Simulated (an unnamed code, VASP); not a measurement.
**One calculation of BiTe3, two programs**

```
Bi Te
1.0
     2.30113    1.32856    7.32276
    -2.30113    1.32856    7.32276
     0.00000   -2.65711    7.32276
Bi Te
1 3
Cartesian
  0.0000 0.0000 0.0000
  0.0000 0.0000 5.5129
  0.0000 0.0000 10.9841
  0.0000 0.0000 16.4554
```

Alike in both runs: functional PBE; k mesh 12 × 12 × 12; occupations gaussian, width 0.1 eV; no spin polarisation.

The unnamed code relaxed the structure, and its values are those at the end. VASP's run is a single point on that final structure, the one shown.

|  | VASP | unnamed code |
| --- | --- | --- |
| version | VASP 6.6.1 | unnamed code |
| potentials or method | VASP PAW PBE potentials, release 64 (Bi_d, Te) | scalar-relativistic, plane waves, PAW |
| plane-wave cutoff (eV) | 500 | 420 |
| valence electrons in the cell | 33 | 63 |

|  | VASP | unnamed code | unnamed code less VASP |
| --- | --- | --- | --- |
| gap on the k mesh at the Fermi level (eV) | none | none | - |
| pressure (GPa) | 0.0 | 0.0 | +0.04 |

A gap of «none» marks a metal or a gap that the smearing closes. VASP's potentials hold 33 valence electrons a cell and the unnamed code's 63, so a difference there can come from the potentials and not from the codes.

Neither program's run includes spin-orbit coupling.

Cost of the runs:

- unnamed code: 5.8 min of wall time on 1 thread of an Intel Xeon Platinum 8259CL (Skylake/Cascade Lake), started by `dft run input.yaml --threads 1 --pin off --max-ram 2560MiB --backend cpu --events-out ev --progress --plain --runs-dir out`.

Each time is that of a single run on a host shared with other jobs, which can slow it. The unnamed code's time covers its whole relaxation, of 6 steps. The unnamed code was a development build.
